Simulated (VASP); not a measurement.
# Ge in VASP: single point with LDA

Aim: the single point of Ge with LDA.

Everything below comes from runs of VASP 6.6.1. Logs are shortened: lines on timing, memory, paths and dates and some standing lists are left out, and cuts for length are marked.

### 1 The cell of the first run

The typed cell holds 4 atoms: a = 4.044 Å, b = 4.044 Å, c = 4.978 Å, α = 90.00°, β = 90.00°, γ = 104.02°.

### 2 Single point, LDA

INCAR reads:

```
ALGO = Normal
EDIFF = 1E-7
ENCUT = 520
ISIF = 2
ISMEAR = 0
LASPH = True
LCHARG = False
LREAL = False
LWAVE = False
NBANDS = 36
NELM = 100
PREC = Accurate
SIGMA = 0.1
```

KPOINTS reads:

```
k-points
0
Gamma
  10 10 10
```

POSCAR reads:

```
Ge
1.0
    2.4890851862     -3.1871405694      0.0000000000
    2.4890851862      3.1871405694      0.0000000000
    0.0000000000      0.0000000000      4.9775434664
Ge
4
Direct
    0.0570055818      0.9429944182      0.7500000000
    0.5570055818      0.4429944182      0.2500000000
    0.9429944182      0.0570055818      0.2500000000
    0.4429944182      0.5570055818      0.7500000000
```

Potentials or basis: VASP PAW LDA potentials, release 64 (Ge_d).

The run is started by

```console
> cat potpaw_LDA.64/Ge_d/POTCAR > POTCAR
> mpirun -np 1 vasp_std > vasp.out
```

OUTCAR:

```text
EDIFF = 1E-7
   ENCUT = 520
   ISIF = 2
   ISMEAR = 0
   LASPH = True
   LREAL = False
   NELM = 100
   PREC = Accurate

 ion  position               nearest neighbor table
   1  0.057  0.943  0.750-   4 2.46   3 2.59   3 2.59   4 2.59   4 2.59
   2  0.557  0.443  0.250-   3 2.46   4 2.59   4 2.59   3 2.59   3 2.59
   3  0.943  0.057  0.250-   2 2.46   1 2.59   1 2.59   2 2.59   2 2.59
   4  0.443  0.557  0.750-   1 2.46   2 2.59   2 2.59   1 2.59   1 2.59

  LATTYP: Found a base centered orthorhombic cell.
 ALAT       =     4.9781703724
 B/A-ratio  =     1.2804465621
 C/A-ratio  =     0.9998740690

  Lattice vectors:

 A1 = (   2.4890851862,  -3.1871405694,   0.0000000000)
 A2 = (   2.4890851862,   3.1871405694,   0.0000000000)
 A3 = (   0.0000000000,   0.0000000000,   4.9775434664)

Analysis of symmetry for initial positions (statically):
=====================================================================
 Subroutine PRICEL returns following result:

  LATTYP: Found a face centered orthorhombic cell.
 ALAT       =     4.9775434664
 B/A-ratio  =     1.0001259469
 C/A-ratio  =     1.2806078303

  Lattice vectors:

 A1 = (   2.4890851862,   3.1871405694,   0.0000000000)
 A2 = (   0.0000000000,   3.1871405694,   2.4887717332)
 A3 = (   2.4890851862,   0.0000000000,   2.4887717332)

   2 primitive cells build up your supercell.

 Routine SETGRP: Setting up the symmetry group for a
 base centered orthorhombic supercell.

 Subroutine GETGRP returns: Found  8 space group operations
 (whereof  4 operations were pure point group operations)
 out of a pool of  8 trial point group operations.

The static configuration has the point symmetry C_2h.
 The point group associated with its full space group is D_2h.

Analysis of symmetry for dynamics (positions and initial velocities):
=====================================================================
 Subroutine PRICEL returns following result:

  LATTYP: Found a face centered orthorhombic cell.
 ALAT       =     4.9775434664
 B/A-ratio  =     1.0001259469
 C/A-ratio  =     1.2806078303

  Lattice vectors:

 A1 = (   2.4890851862,   3.1871405694,   0.0000000000)
 A2 = (   0.0000000000,   3.1871405694,   2.4887717332)
 A3 = (   2.4890851862,   0.0000000000,   2.4887717332)

   2 primitive cells build up your supercell.

 Routine SETGRP: Setting up the symmetry group for a
 base centered orthorhombic supercell.

 Subroutine GETGRP returns: Found  8 space group operations
 (whereof  4 operations were pure point group operations)
 out of a pool of  8 trial point group operations.

The dynamic configuration has the point symmetry C_2h.
 The point group associated with its full space group is D_2h.

 Subroutine INISYM returns: Found  8 space group operations
 (whereof  4 operations are pure point group operations),
 and found     2 'primitive' translations

----------------------------------------------------------------------------------------

                                     Primitive cell

  volume of cell :      39.4872

  direct lattice vectors                    reciprocal lattice vectors
     2.489085186  3.187140569  0.000000000     0.200877014  0.156880435 -0.200902314
     0.000000000  3.187140569  2.488771733    -0.200877014  0.156880435  0.200902314
     2.489085186  0.000000000  2.488771733     0.200877014 -0.156880435  0.200902314

  length of vectors
     4.043934974  4.043742048  3.519876390     0.324537803  0.324537803  0.324537803

  position of ions in fractional coordinates (direct lattice)
     0.192994418  0.692994418  0.807005582
     0.807005582  0.307005582  0.192994418

  ion indices of the primitive-cell ions
   primitive index   ion index
                 1           1
                 2           3

----------------------------------------------------------------------------------------

 KPOINTS: k-points

Automatic generation of k-mesh.
 Grid dimensions read from file:
 generate k-points for:   10   10   10

 Generating k-lattice:

  Cartesian coordinates                     Fractional coordinates (reciprocal lattice)
     0.020087701 -0.015688044  0.000000000     0.100000000  0.000000000  0.000000000
     0.020087701  0.015688044  0.000000000     0.000000000  0.100000000  0.000000000
     0.000000000  0.000000000  0.020090231     0.000000000  0.000000000  0.100000000

  Length of vectors
     0.025487849  0.025487849  0.020090231

  Shift w.r.t. Gamma in fractional coordinates (k-lattice)
     0.000000000  0.000000000  0.000000000

 Subroutine IBZKPT returns following result:
 ===========================================

 Found    186 irreducible k-points:

 Following reciprocal coordinates:
            Coordinates               Weight
  0.000000  0.000000  0.000000      1.000000
  0.100000 -0.000000  0.000000      4.000000
  0.200000 -0.000000  0.000000      4.000000
  0.300000 -0.000000  0.000000      4.000000
  0.400000  0.000000  0.000000      4.000000
  0.500000  0.000000  0.000000      2.000000
[... 16 lines left out ...]
  0.300000  0.300000  0.000000      2.000000
  0.400000  0.300000  0.000000      4.000000
 [... further k-points ...]
   k-points           NKPTS =    186   k-points in BZ     NKDIM =    186   number of bands    NBANDS=     36
   number of dos      NEDOS =    301   number of ions     NIONS =      4
   total plane-waves  NPLWV =  36000
   dimension x,y,z NGX =    30 NGY =   30 NGZ =   40
   dimension x,y,z NGXF=    60 NGYF=   60 NGZF=   80
   ions per type =               4
   NGX,Y,Z   is equivalent  to a cutoff of  12.33, 12.33, 13.36 a.u.
   NGXF,Y,Z  is equivalent  to a cutoff of  24.67, 24.67, 26.72 a.u.
 SYSTEM =  unknown system
   PREC   = accura    normal or accurate (medium, high low for compatibility)
   ISTART =      0    job   : 0-new  1-cont  2-samecut
   ICHARG =      2    charge: 1-file 2-atom 10-const
   ISPIN  =      1    spin polarized calculation?
   LNONCOLLINEAR =      F non collinear calculations
   LSORBIT =      F    spin-orbit coupling
   LASPH  =      T    aspherical Exc in radial PAW
   ENCUT  =  520.0 eV  38.22 Ry    6.18 a.u.   7.52  7.52  9.25*2*pi/ulx,y,z
   NELM   =    100;   NELMIN=  2; NELMDL= -5     # of ELM steps
   EDIFF  = 0.1E-06   stopping-criterion for ELM
   LREAL  =      F    real-space projection
   EDIFFG = 0.1E-05   stopping-criterion for IOM
   NSW    =      0    number of steps for IOM
   IBRION =     -1    ionic relax: 0-MD 1-quasi-New 2-CG
   NFREE  =      0    steps in history (QN), initial steepest desc. (CG)
   ISIF   =      2    stress and relaxation
   ISYM   =      2    0-nonsym 1-usesym 2-fastsym
   POTIM  = 0.5000    time-step for ionic-motion
   TEBEG  =    0.0;   TEEND  =   0.0 temperature during run
   PSTRESS=    0.0 pullay stress
   NELECT =      56.0000    total number of electrons
   NUPDOWN=      -1.0000    fix difference up-down
   EMIN   =  10.00;   EMAX   =-10.00  energy-range for DOS
   EFERMI =   0.00;   METHOD = LEGACY
   ISMEAR =     0;   SIGMA  =   0.10  broadening in eV -4-tet -1-fermi 0-gaus
   EFERMI_NEDOS =   21; number of points for ismear=-14 and -15
   IALGO  =     38    algorithm
   IMIX   =      4    mixing-type and parameters
     AMIX     =   0.40;   BMIX     =  1.00
     AMIX_MAG =   1.60;   BMIX_MAG =  1.00
  volume/ion in A,a.u.               =      19.74       133.24
  Fermi-wavevector in a.u.,A,eV,Ry     =   1.459852  2.758720 28.996299  2.131168
  Thomas-Fermi vector in A             =   2.576370
   LORBIT       =      0    0 simple, 1 ext, 2 COOP (PROOUT), +10 PAW based schemes
   GGA     = CA    functional components
   LHFCALC =     F    Hartree Fock is set to
   AEXX    =    0.0000 exact exchange contribution
   IVDW    =     0    specifies the selected vdW correction
   LEPSILON=     F    determine dielectric tensor
   LRPA    =     F    only Hartree local field effects (RPA)
 non-spin polarized calculation
 Gauss-broadening in eV      SIGMA  =   0.10
  energy-cutoff  :      520.00
  volume of cell :       78.97
 maximum number of plane-waves:      2152
   NGX = 15   NGY = 15   NGZ = 19

 number of electron      55.9999930 magnetization

 Free energy of the ion-electron system (eV)
  ---------------------------------------------------
  ext. energy  EPLUGINS =         0.00000000
  ---------------------------------------------------
  free energy    TOTEN  =       -20.01859153 eV

  energy without entropy =      -20.01166426  energy(sigma->0) =      -20.01512789

 E-fermi :   5.5989     XC(G=0): -11.1443

 val. band max:        5.5924666384   @ k =  -0.2000   0.1000   0.1000
 cond. band min:       5.6056025648   @ k =   0.4000   0.4000   0.3000
 fundamental gap:      0.0131359263
 Fermi energy:         5.5988863094

 k-point     1 :       0.0000    0.0000    0.0000
  band No.  band energies     occupation
      1     -19.0759      2.00000
      2     -19.0071      2.00000
      3     -19.0010      2.00000
      4     -18.9866      2.00000
      5     -18.9334      2.00000
      6     -18.9077      2.00000
[... 28 lines left out ...]
     35      12.0115      0.00000
     36      12.6608      0.00000

 k-point     2 :       0.1000   -0.0000    0.0000
  band No.  band energies     occupation
      1     -19.0739      2.00000
      2     -19.0086      2.00000
      3     -19.0007      2.00000
      4     -18.9840      2.00000
      5     -18.9380      2.00000
      6     -18.9032      2.00000
[... 28 lines left out ...]
     35      12.2035      0.00000
     36      12.2703      0.00000

 k-point     3 :       0.2000   -0.0000    0.0000
  band No.  band energies     occupation
      1     -19.0674      2.00000
      2     -19.0101      2.00000
      3     -18.9988      2.00000
      4     -18.9762      2.00000
      5     -18.9497      2.00000
      6     -18.9000      2.00000
[... 28 lines left out ...]
     35      11.6227      0.00000
     36      12.7563      0.00000
[... 742 lines left out ...]
 k-point    23 :       0.3000    0.3000    0.0000
  band No.  band energies     occupation
      1     -19.0265      2.00000
      2     -19.0173      2.00000
      3     -18.9862      2.00000
      4     -18.9858      2.00000
      5     -18.9569      2.00000
      6     -18.9111      2.00000
[... 28 lines left out ...]
     35      13.6042      0.00000
     36      14.6512      0.00000

 k-point    24 :       0.4000    0.3000    0.0000
  band No.  band energies     occupation
      1     -19.0433      2.00000
      2     -19.0115      2.00000
      3     -18.9742      2.00000
      4     -18.9711      2.00000
      5     -18.9605      2.00000
      6     -18.9246      2.00000
[... 28 lines left out ...]
     35      14.2005      0.00000
     36      14.6286      0.00000

 [... further k-points ...]
[... 5 lines left out ...]
  --------------------------------------------------------------------------------------
  -------------------------------------------------------------------------------------
  Total        0.0517322      0.0847083      0.1021612      0.0000000     -0.0000000      0.0000000
  in kB        1.0495079      1.7185044      2.0725756      0.0000000     -0.0000000      0.0000000
  external PRESSURE =       1.6135293 kB  Pullay stress =       0.0000000 kB

 VOLUME and BASIS-vectors are now :
 -----------------------------------------------------------------------------
  energy-cutoff  :      520.00
  volume of cell :       78.97
      direct lattice vectors                 reciprocal lattice vectors
     2.489085186 -3.187140569  0.000000000     0.200877014 -0.156880435  0.000000000
     2.489085186  3.187140569  0.000000000     0.200877014  0.156880435  0.000000000
     0.000000000  0.000000000  4.977543466     0.000000000  0.000000000  0.200902314

 POSITION                                       TOTAL-FORCE (eV/Angst)
 -----------------------------------------------------------------------------------
      2.48909      2.82377      3.73316         0.000000      0.006037     -0.000000
      2.48909     -0.36337      1.24439         0.000000      0.006037     -0.000000
      2.48909     -2.82377      1.24439         0.000000     -0.006037      0.000000
      2.48909      0.36337      3.73316         0.000000     -0.006037     -0.000000
 -----------------------------------------------------------------------------------
    total drift:                                0.000000      0.000000     -0.000000

  FREE ENERGIE OF THE ION-ELECTRON SYSTEM (eV)
  ---------------------------------------------------
  free  energy   TOTEN  =       -20.0185915333 eV

  energy  without entropy=      -20.0116642564  energy(sigma->0) =      -20.01512789
```

It took 9.8 min on 1 thread of Intel Xeon 8259CL, shared host; peak memory 0.44 GiB.

Results:

```yaml
Free_energy: -20.0186 eV
Pressure: 0.2 GPa
Largest_force: 0.006 eV/Å
Band_gap_on_the_k_mesh: zero (bands 28 and 29 overlap by 3.88 eV)
```

Forces in eV/Å, atoms in the order of the input:
```
Ge   0.000  0.006  0.000
Ge   0.000  0.006  0.000
Ge   0.000 -0.006  0.000
Ge   0.000 -0.006  0.000
```

Levels at points of the mesh, in eV from the Fermi level:
```csv
k point,band 25,band 26,band 27,band 28,band 29,band 30,band 31,band 32
"(0.00, 0.00, 0.00)",-3.54,-1.38,0.01,0.34,0.35,0.35,1.86,3.05
"(0.50, 0.00, 0.00)",-3.21,-3.21,-1.68,-1.68,1.47,1.47,4.12,4.12
"(0.50, 0.50, 0.00)",-5.37,-3.54,-1.38,-1.37,-1.37,-0.58,1.87,4.23
"(0.00, 0.00, 0.50)",-2.12,-2.12,-1.55,-1.55,1.82,1.82,3.16,3.16
"(0.50, 0.00, 0.50)",-1.85,-1.85,0.96,0.96,1.90,1.90,3.16,3.16
"(0.50, 0.50, 0.50)",-3.93,-3.93,-3.67,-3.67,3.05,3.05,5.62,5.62
```
